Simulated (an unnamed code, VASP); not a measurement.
## Si2W: VASP beside the unnamed code

```
CELL_PARAMETERS angstrom
4.57181 0.00000 0.00000
-2.28591 3.95931 0.00000
0.00000 0.00000 6.60059
ATOMIC_POSITIONS crystal
Si 0.83641 0.67282 0.50000
Si 0.16359 0.83641 0.83333
Si 0.67282 0.83641 0.16667
Si 0.16359 0.32718 0.50000
Si 0.83641 0.16359 0.83333
Si 0.32718 0.16359 0.16667
W 0.00000 0.50000 0.16667
W 0.50000 0.50000 0.83333
W 0.50000 0.00000 0.50000
```

Alike in both runs: functional r2SCAN; dispersion rVV10; k mesh 9 × 9 × 6; occupations gaussian, width 0.01 eV; no spin polarisation.

The unnamed code relaxed the structure, and its values are those at the end. VASP's run is a single point on that final structure, the one shown.

```csv
,VASP,unnamed code
version,VASP 6.6.1,unnamed code
potentials or method,"VASP PAW PBE potentials, release 64 (Si, W_sv)","scalar-relativistic, plane waves, PAW"
plane-wave cutoff (eV),550,500
valence electrons in the cell,66,66
```

|  | VASP | unnamed code | unnamed code less VASP |
| --- | --- | --- | --- |
| gap on the k mesh at the Fermi level (eV) | 0.26 | 0.25 | -0.002 |
| least direct gap on the mesh (eV) | 0.88 | 0.88 | -0.003 |
| pressure (GPa) | 0.6 | 0.0 | -0.57 |
| rms of the force components (eV/Å) | 0.005 | 0.000 | -0.0046 |

VASP's potentials were made for PBE, not for r2SCAN.

Neither program's run includes spin-orbit coupling.

Run times:

|  | VASP | unnamed code |
| --- | --- | --- |
| wall time | not given | 88 s |
| run on | 1 core | 4 threads |
| processor | virtual AMD Turin | Intel Xeon Platinum 8259CL (Skylake/Cascade Lake) |
| launch command | `mpirun -np 1 vasp_std > vasp.out` | `dft run input.yaml --threads 4 --pin off --max-ram 10240MiB --backend cpu --events-out ev --progress --plain --runs-dir out` |

Each run was timed once on a shared host, so it is rough. The unnamed code's time covers its whole relaxation, of 6 steps. The unnamed code was a development build. These times show the scale of the cost.
